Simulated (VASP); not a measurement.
Write the native input for VASP 6.6.1 that does the following.

| Item | Value |
| --- | --- |
| Task | single point |
| Functional | LDA |
| Potentials or basis | VASP PAW LDA potentials, release 64 (Ca_sv) |
| Cutoff | 520 eV |
| k mesh | 7 × 7 × 7 |
| Occupations | fermi-dirac, width 0.05 eV |
| Spin | no spin polarisation |
| Dipole correction | no |
| Further INCAR settings | ALGO = Normal; EDIFF = 1e-06; NBANDS = 11 |

The structure of Ca lies in POSCAR:

```
Ca
1.0
    0.0000000000      2.6721746698      2.6721746698
    2.6721746698      0.0000000000      2.6721746698
    2.6721746698      2.6721746698      0.0000000000
Ca
1
Direct
    0.0000000000      0.0000000000      0.0000000000
```

These files were run (other wordings do the same):

INCAR

```
ALGO = Normal
EDIFF = 1E-6
ENCUT = 520
GGA = CA
ISIF = 2
ISMEAR = -1
LASPH = True
LCHARG = False
LREAL = False
LWAVE = False
NBANDS = 11
NELM = 60
PREC = Accurate
SIGMA = 0.05
```

KPOINTS

```
k-points
0
Gamma
  7 7 7
```

Potentials or basis: VASP PAW LDA potentials, release 64 (Ca_sv).

The run is started by

```sh
$ cat potpaw_LDA.64/Ca_sv/POTCAR > POTCAR
$ mpirun -np 1 vasp_std > vasp.out
```

It gave:

The pressure is 0.0 GPa and the band gap on the k mesh is zero (bands 5 and 6 overlap by 0.02 eV).

It took 14 s on 1 thread of Oxide Virtual Turin-like Processor, on a shared host, peak memory 0.11 GiB.
